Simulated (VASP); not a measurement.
Crystal: Ni.

```
Ni
1.0
    -1.39845    1.39845    1.39845
     1.39845   -1.39845    1.39845
     1.39845    1.39845   -1.39845
Ni
1
Direct
  0.00000 0.00000 0.00000
```

```yaml
Program: VASP 6.6.1
Task: relaxation of cell and atoms
Functional: RPBE
Potentials_or_basis: VASP PAW PBE potentials, release 64 (Ni)
Cutoff: 600 eV
k_mesh: 16 × 16 × 16
Occupations: fermi-dirac, width 0.1 eV
Spin: no spin polarisation
```

At the start: pressure 5.3 GPa; volume 10.94 Å³/atom.

**Question.** Where does the relaxation end?

**Answer.** Over 3 steps the energy falls by 5.0 meV/atom and the volume is 11.25 Å³/atom (+2.9 %); space group Im-3m (No. 229, to 0.05 Å).

Step by step:
```csv
step,energy change (eV),largest force (eV/Å),pressure (GPa),volume (Å³)
1,0.0000,0.0000,5.26,10.94
2,-0.0017,0.0000,-3.80,11.52
3,-0.0050,0.0000,0.02,11.25
```

Final structure:
```
Ni
1.0
    -1.41164    1.41164    1.41164
     1.41164   -1.41164    1.41164
     1.41164    1.41164   -1.41164
Ni
1
Direct
  0.00000 0.00000 0.00000
```

Caveat: the PAW data sets were made with another functional, which shifts forces and pressure a little; the run has no spin polarisation.

The RPBE cell relaxation behind this took 42 s (wall time) on one MPI rank of Intel Xeon Platinum 8175M (Skylake/Cascade Lake). Launch command: `mpirun -np 1 vasp_std > vasp.out`. The host was shared, so the time is rough.
